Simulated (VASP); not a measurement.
Input of a VASP 6.6.1 run:

INCAR

```
SYSTEM = RbNa2
ALGO     = Normal         ! electronic algorithm
EDIFF    = 1E-6           ! SCF threshold, eV
ENCUT    = 500            ! plane-wave cutoff, eV
GGA      = PE             ! functional
GGA_COMPAT= .FALSE.      
ISIF     = 2              ! what is computed and relaxed
ISMEAR   = 0              ! smearing method
LASPH    = .TRUE.         ! aspherical terms in the spheres
LCHARG   = .FALSE.        ! write CHGCAR
LREAL    = .FALSE.        ! projectors in reciprocal space
LWAVE    = .FALSE.        ! write WAVECAR
NBANDS   = 18             ! bands
NELM     = 120            ! most SCF steps
PREC     = Accurate       ! precision mode
SIGMA    = 0.1            ! smearing width, eV
```

The input KPOINTS:

```
k-points
0
G
  4 4 4
  0 0 0
```

The input POSCAR:

```
RbNa2
1.0
    0.0000000000      3.4260417800      3.4260417800
    3.4260417800      0.0000000000      3.4260417800
    3.4260417800      3.4260417800      0.0000000000
Rb Na
1 2
Direct
    0.5000000000      0.5000000000      0.5000000000
    0.7500000000      0.7500000000      0.7500000000
    0.2500000000      0.2500000000      0.2500000000
```

Potentials or basis: VASP PAW PBE potentials, release 64 (Rb_sv, Na_pv).

Launch:

```sh
$ cat potpaw_PBE.64/Rb_sv/POTCAR potpaw_PBE.64/Na_pv/POTCAR > POTCAR
$ mpirun -np 1 vasp_std > vasp.out
```

**Question.** What does it give for the band gap on the k mesh?

**Answer.** Zero (an odd number of electrons rules out a gap without spin polarisation).

**Question.** Predict the pressure.

**Answer.** 13.7 GPa.

Caveat: the k points lie up to 0.40 Å⁻¹ apart, too coarse for converged energies and pressures of a metal.

Timing: the PBE single point behind this (3 atoms in its input) needed 12 s of wall time on one MPI rank of Intel Xeon 8481C. The host was shared with other jobs.
